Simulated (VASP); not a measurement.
# CuAu in VASP: single point with PBE

Aim: the single point of CuAu with PBE.

Everything below comes from runs of VASP 6.6.1. Logs are shortened: lines on timing, memory, paths and dates and some standing lists are left out, and cuts for length are marked.

## Step 1: The cell of the first run

The typed cell holds 16 atoms: a = 6.834 Å, b = 6.797 Å, c = 6.796 Å, α = 111.24°, β = 110.96°, γ = 106.05°.

## Step 2: Single point, PBE

INCAR

```
SYSTEM = CuAu
ALGO = Fast
EDIFF = 1E-7
ENCUT = 520
GGA = PE
ISIF = 2
ISMEAR = 0
ISYM = 0
LASPH = .True.
LCHARG = .False.
LREAL = Auto
LWAVE = .False.
NBANDS = 102
NELM = 80
PREC = Accurate
SIGMA = 0.1
```

KPOINTS

```
k-points
0
Gamma
  3 3 3
  0 0 0
```

POSCAR

```
CuAu
1.0
   -3.8376360064      4.1154769995     -3.8781603841
    3.8376405499      4.0833094506      3.8459882918
    3.8374596327     -4.0833049071     -3.8458119180
Cu Au
8 8
Direct
    0.5057075675      0.0170461586      0.5080869714
    0.7299286601      0.4897236714      0.7404471516
    0.2727470897      0.2638376167      0.5091923616
    0.4969778408      0.7365335902      0.7415777252
    0.4969938132      0.2556880382      0.2607121197
    0.2506347247      0.4955811147      0.2553389807
    0.7520448804      0.2579854999     -0.0056847559
    0.5056851902      0.4978858862     -0.0110630129
    0.2889401129      0.0247142401      0.7644963813
    0.9947052159      0.2541818131      0.7543451247
    0.0079808543      0.4993904925      0.4953221584
    0.7404083846      1.0043691372      0.2363204883
    0.7137354751      0.7288622333      0.4851604605
    0.0079923295      1.0129486742      1.0088757300
    0.9946851470      0.7406248200      0.2407815757
    0.2622760048      0.7492164949      0.0133425139
```

Potentials or basis: VASP PAW PBE potentials, release 64 (Cu, Au).

The run is started by

```bash
> cat potpaw_PBE.64/Cu/POTCAR potpaw_PBE.64/Au/POTCAR > POTCAR
> mpirun -np 1 vasp_std > vasp.out
```

OUTCAR:

```text
SYSTEM = CuAu
   EDIFF = 1E-7
   ENCUT = 520
   GGA = PE
   ISIF = 2
   ISMEAR = 0
   ISYM = 0
   LASPH = .True.
   LREAL = Auto
   NELM = 80
   PREC = Accurate

 ion  position               nearest neighbor table
   1  0.506  0.017  0.508-   3 2.61   7 2.65   2 2.65   9 2.66  16 2.70  13 2.71   5 2.72  10 2.76
                            12 2.84  15 2.90
   2  0.730  0.490  0.740-   3 2.58   5 2.61   4 2.61   1 2.65   8 2.65   7 2.72  15 2.73  10 2.73
                            13 2.77  11 2.94  14 2.94  16 3.01
   3  0.273  0.264  0.509-   2 2.58   8 2.61   1 2.61   4 2.65   5 2.65   6 2.72  14 2.73  11 2.73
                             9 2.77  10 2.94  15 2.94  12 3.01
   4  0.497  0.737  0.742-   2 2.61   6 2.65   3 2.65  13 2.66  12 2.70   9 2.71   8 2.72  11 2.76
                            16 2.84  14 2.90
   5  0.497  0.256  0.261-   2 2.61   6 2.65   3 2.65  13 2.66  12 2.70   9 2.71   1 2.72  14 2.76
                            16 2.84  11 2.90
   6  0.251  0.496  0.255-  13 2.62   4 2.65   5 2.65  14 2.71  11 2.71   3 2.72  10 2.73  15 2.73
                            16 2.78
   7  0.752  0.258  0.994-   9 2.62   1 2.65   8 2.65  10 2.71  15 2.71   2 2.72  11 2.73  14 2.73
                            12 2.78
   8  0.506  0.498  0.989-   3 2.61   7 2.65   2 2.65   9 2.66  16 2.70  13 2.71   4 2.72  15 2.76
                            12 2.84  10 2.90
   9  0.289  0.025  0.764-   7 2.62   8 2.66   1 2.66   5 2.71   4 2.71   3 2.77  15 2.86  10 2.86
                            16 2.95  11 2.96  14 2.96  13 3.26
  10  0.995  0.254  0.754-   7 2.71   2 2.73   6 2.73   1 2.76  14 2.78  16 2.79  12 2.82  11 2.84
                             9 2.86   8 2.90   3 2.94  13 2.96
  11  0.008  0.499  0.495-   6 2.71   3 2.73   7 2.73   4 2.76  15 2.78  12 2.79  16 2.82  10 2.84
                            13 2.86   5 2.90   2 2.94   9 2.96
  12  0.740  0.004  0.236-   4 2.70   5 2.70  16 2.72   7 2.78  11 2.79  14 2.79  10 2.82  15 2.82
                             1 2.84   8 2.84  13 2.95   3 3.01
  13  0.714  0.729  0.485-   6 2.62   5 2.66   4 2.66   8 2.71   1 2.71   2 2.77  14 2.86  11 2.86
                            12 2.95  10 2.96  15 2.96   9 3.26
  14  0.008  0.013  0.009-   6 2.71   3 2.73   7 2.73   5 2.76  10 2.78  12 2.79  16 2.82  15 2.84
                            13 2.86   4 2.90   2 2.94   9 2.96
  15  0.995  0.741  0.241-   7 2.71   2 2.73   6 2.73   8 2.76  11 2.78  16 2.79  12 2.82  14 2.84
                             9 2.86   1 2.90   3 2.94  13 2.96
  16  0.262  0.749  0.013-   1 2.70   8 2.70  12 2.72   6 2.78  15 2.79  10 2.79  11 2.82  14 2.82
                             4 2.84   5 2.84   9 2.95   2 3.01

IMPORTANT INFORMATION: All symmetrisations will be switched off!
NOSYMM: (Re-)initialisation of all symmetry stuff for point group C_1.

----------------------------------------------------------------------------------------

                                     Primitive cell

  volume of cell :     243.0173

  direct lattice vectors                    reciprocal lattice vectors
    -3.837636006  4.115477000 -3.878160384     0.000002892  0.121463226 -0.128961140
     3.837640550  4.083309451  3.845988292     0.130291375  0.121971180  0.000505062
     3.837459633 -4.083304907 -3.845811918     0.130294434 -0.000508122 -0.129472154

  length of vectors
     6.834085822  6.796508442  6.796303753     0.177156120  0.178474273  0.183684339

  position of ions in fractional coordinates (direct lattice)
     0.505707567  0.017046159  0.508086971
     0.729928660  0.489723671  0.740447152
     0.272747090  0.263837617  0.509192362
     0.496977841  0.736533590  0.741577725
     0.496993813  0.255688038  0.260712120
     0.250634725  0.495581115  0.255338981
[... 8 lines left out ...]
     0.994685147  0.740624820  0.240781576
     0.262276005  0.749216495  0.013342514

  ion indices of the primitive-cell ions
   primitive index   ion index
                 1           1
                 2           2
                 3           3
                 4           4
                 5           5
                 6           6
[... 8 lines left out ...]
                15          15
                16          16

----------------------------------------------------------------------------------------

 KPOINTS: k-points

Automatic generation of k-mesh.
 Grid dimensions read from file:
 generate k-points for:    3    3    3

 Generating k-lattice:

  Cartesian coordinates                     Fractional coordinates (reciprocal lattice)
     0.000000964  0.040487742 -0.042987047     0.333333333  0.000000000  0.000000000
     0.043430458  0.040657060  0.000168354     0.000000000  0.333333333 -0.000000000
     0.043431478 -0.000169374 -0.043157385    -0.000000000  0.000000000  0.333333333

  Length of vectors
     0.059052040  0.059491424  0.061228113

  Shift w.r.t. Gamma in fractional coordinates (k-lattice)
     0.000000000  0.000000000  0.000000000

 Subroutine IBZKPT returns following result:
 ===========================================

 Found     14 irreducible k-points:

 Following reciprocal coordinates:
            Coordinates               Weight
  0.000000  0.000000  0.000000      1.000000
  0.333333  0.000000 -0.000000      2.000000
  0.000000  0.333333 -0.000000      2.000000
  0.333333  0.333333 -0.000000      2.000000
 -0.333333  0.333333  0.000000      2.000000
 -0.000000 -0.000000  0.333333      2.000000
  0.333333  0.000000  0.333333      2.000000
 -0.333333 -0.000000  0.333333      2.000000
  0.000000  0.333333  0.333333      2.000000
  0.333333  0.333333  0.333333      2.000000
 -0.333333  0.333333  0.333333      2.000000
  0.000000 -0.333333  0.333333      2.000000
  0.333333 -0.333333  0.333333      2.000000
 -0.333333 -0.333333  0.333333      2.000000
   k-points           NKPTS =     14   k-points in BZ     NKDIM =     14   number of bands    NBANDS=    102
   number of dos      NEDOS =    301   number of ions     NIONS =     16
   total plane-waves  NPLWV = 157464
   dimension x,y,z NGX =    54 NGY =   54 NGZ =   54
   dimension x,y,z NGXF=   108 NGYF=  108 NGZF=  108
   ions per type =               8   8
   NGX,Y,Z   is equivalent  to a cutoff of  13.14, 13.21, 13.21 a.u.
   NGXF,Y,Z  is equivalent  to a cutoff of  26.27, 26.42, 26.42 a.u.
 SYSTEM =  CuAu
   PREC   = accura    normal or accurate (medium, high low for compatibility)
   ISTART =      0    job   : 0-new  1-cont  2-samecut
   ICHARG =      2    charge: 1-file 2-atom 10-const
   ISPIN  =      1    spin polarized calculation?
   LNONCOLLINEAR =      F non collinear calculations
   LSORBIT =      F    spin-orbit coupling
   LASPH  =      T    aspherical Exc in radial PAW
   ENCUT  =  520.0 eV  38.22 Ry    6.18 a.u.  12.71 12.64 12.64*2*pi/ulx,y,z
   NELM   =     80;   NELMIN=  2; NELMDL= -5     # of ELM steps
   EDIFF  = 0.1E-06   stopping-criterion for ELM
   LREAL  =      T    real-space projection
   EDIFFG = 0.1E-05   stopping-criterion for IOM
   NSW    =      0    number of steps for IOM
   IBRION =     -1    ionic relax: 0-MD 1-quasi-New 2-CG
   NFREE  =      0    steps in history (QN), initial steepest desc. (CG)
   ISIF   =      2    stress and relaxation
   ISYM   =      0    0-nonsym 1-usesym 2-fastsym
   POTIM  = 0.5000    time-step for ionic-motion
   TEBEG  =    0.0;   TEEND  =   0.0 temperature during run
   PSTRESS=    0.0 pullay stress
   NELECT =     176.0000    total number of electrons
   NUPDOWN=      -1.0000    fix difference up-down
   EMIN   =  10.00;   EMAX   =-10.00  energy-range for DOS
   EFERMI =   0.00;   METHOD = LEGACY
   ISMEAR =     0;   SIGMA  =   0.10  broadening in eV -4-tet -1-fermi 0-gaus
   EFERMI_NEDOS =   21; number of points for ismear=-14 and -15
   IALGO  =     68    algorithm
   IMIX   =      4    mixing-type and parameters
     AMIX     =   0.40;   BMIX     =  1.00
     AMIX_MAG =   1.60;   BMIX_MAG =  1.00
  volume/ion in A,a.u.               =      15.19       102.50
  Fermi-wavevector in a.u.,A,eV,Ry     =   1.470167  2.778213 29.407506  2.161391
  Thomas-Fermi vector in A             =   2.585456
   LORBIT       =      0    0 simple, 1 ext, 2 COOP (PROOUT), +10 PAW based schemes
   GGA     = PE    functional components
   LHFCALC =     F    Hartree Fock is set to
   AEXX    =    0.0000 exact exchange contribution
   IVDW    =     0    specifies the selected vdW correction
   LEPSILON=     F    determine dielectric tensor
   LRPA    =     F    only Hartree local field effects (RPA)
 non-spin polarized calculation
 RMM-DIIS sequential band-by-band and
 Gauss-broadening in eV      SIGMA  =   0.10
  energy-cutoff  :      520.00
  volume of cell :      243.02
 maximum number of plane-waves:      6561
 NGX is ok and might be reduce to    54

 number of electron     175.9999982 magnetization

 Free energy of the ion-electron system (eV)
  ---------------------------------------------------
  ext. energy  EPLUGINS =         0.00000000
  ---------------------------------------------------
  free energy    TOTEN  =       -55.82738500 eV

  energy without entropy =      -55.80696439  energy(sigma->0) =      -55.81717470

 E-fermi :   8.0701     XC(G=0): -12.4085

 val. band max:        7.8953140957   @ k =   0.0000   0.3333  -0.0000
 cond. band min:       8.0856141948   @ k =   0.0000   0.0000   0.0000
 fundamental gap:      0.1903000991
 Fermi energy:         8.0700667356

 k-point     1 :       0.0000    0.0000    0.0000
  band No.  band energies     occupation
      1      -1.2722      2.00000
      2       1.6190      2.00000
      3       1.7036      2.00000
      4       1.7661      2.00000
      5       1.7927      2.00000
      6       1.8329      2.00000
[... 92 lines left out ...]
     99      14.8984      0.00000
    100      16.1094      0.00000

 k-point     2 :       0.3333    0.0000   -0.0000
  band No.  band energies     occupation
      1      -0.6988      2.00000
      2       0.9391      2.00000
      3       1.6285      2.00000
      4       1.7345      2.00000
      5       1.7672      2.00000
      6       1.8234      2.00000
[... 1225 lines left out ...]
     99      12.5614      0.00000
    100      12.8660      0.00000

 k-point    14 :      -0.3333   -0.3333    0.3333
  band No.  band energies     occupation
      1      -0.1485      2.00000
      2       1.1604      2.00000
      3       1.2179      2.00000
      4       1.3498      2.00000
      5       1.4721      2.00000
      6       1.6684      2.00000
[... 92 lines left out ...]
     99      12.3880      0.00000
    100      12.4218      0.00000
 [bands above 100 left out]

------------------------ aborting loop because EDIFF is reached ----------------------------------------

  FORCE on cell =-STRESS in cart. coord.  units (eV):
  Direction    XX          YY          ZZ          XY          YZ          ZX
  --------------------------------------------------------------------------------------
  -------------------------------------------------------------------------------------
  Total        0.2615501     -0.1515452     -0.0263459     -0.0000663      0.1100128     -0.0022560
  in kB        1.7243613     -0.9991148     -0.1736946     -0.0004370      0.7252983     -0.0148737
  external PRESSURE =       0.1838506 kB  Pullay stress =       0.0000000 kB

 VOLUME and BASIS-vectors are now :
 -----------------------------------------------------------------------------
  energy-cutoff  :      520.00
  volume of cell :      243.02
      direct lattice vectors                 reciprocal lattice vectors
    -3.837636006  4.115477000 -3.878160384     0.000002892  0.121463226 -0.128961140
     3.837640550  4.083309451  3.845988292     0.130291375  0.121971180  0.000505062
     3.837459633 -4.083304907 -3.845811918     0.130294434 -0.000508122 -0.129472154

 POSITION                                       TOTAL-FORCE (eV/Angst)
 -----------------------------------------------------------------------------------
      0.07446      0.07616     -3.84966         0.001565     -0.001467      0.003669
      1.91962      1.98023     -3.79493         0.000491      0.013455     -0.002143
      1.91982      0.12063     -2.00130        -0.000037     -0.013374      0.002411
      3.76511      2.02471     -1.94663        -0.001483      0.001389     -0.003118
      0.07443      2.02485     -1.94670         0.001823      0.001129     -0.002937
      1.91987      2.01247     -0.04799         0.000056      0.004109      0.011408
[... 8 lines left out ...]
     -0.05100      6.13462     -1.93511        -0.001045      0.000875      0.004708
      1.91991      4.08419      1.81302         0.000065     -0.010148      0.015549
 -----------------------------------------------------------------------------------
    total drift:                               -0.000944      0.002497     -0.003122

  FREE ENERGIE OF THE ION-ELECTRON SYSTEM (eV)
  ---------------------------------------------------
  free  energy   TOTEN  =       -55.8273850022 eV

  energy  without entropy=      -55.8069643949  energy(sigma->0) =      -55.81717470
```

Run time: 52 min. Hardware: 1 thread of Intel Xeon 8259CL, shared host; peak memory 0.54 GiB.

Results:

* Free energy: -55.8274 eV
* Pressure: 0.0 GPa
* Largest force: 0.022 eV/Å
* Band gap on the k mesh: zero (bands 88 and 89 overlap by 0.99 eV)

Forces on the atoms (eV/Å):
```
Cu   0.002 -0.001  0.004
Cu   0.000  0.013 -0.002
Cu   0.000 -0.013  0.002
Cu  -0.001  0.001 -0.003
Cu   0.002  0.001 -0.003
Cu   0.000  0.004  0.011
Cu   0.000 -0.004 -0.011
Cu  -0.002 -0.001  0.003
Au  -0.001 -0.015  0.015
Au   0.002  0.001  0.004
Au  -0.001  0.000 -0.005
Au  -0.001  0.009 -0.014
Au   0.000  0.014 -0.017
Au   0.001  0.000 -0.006
Au  -0.001  0.001  0.005
Au   0.000 -0.010  0.016
```

Stress tensor (GPa, compression positive):
```
 0.17  0.00  0.00
 0.00 -0.10  0.07
 0.00  0.07 -0.02
```

Levels at points of the mesh, in eV from the Fermi level:
```csv
k point,band 84,band 85,band 86,band 87,band 88,band 89,band 90,band 91,band 92,band 93
"(0.00, 0.00, 0.00)",-0.54,-0.51,-0.45,-0.44,-0.39,-0.25,0.02,0.02,0.03,0.03
```

Caveat: the k points lie up to 0.37 Å⁻¹ apart, too coarse for converged energies and pressures of a metal; spin-orbit coupling is left out, which moves the levels of the heavy elements.

The gap in the log of VASP goes by the Fermi energy; the results here count the filled bands.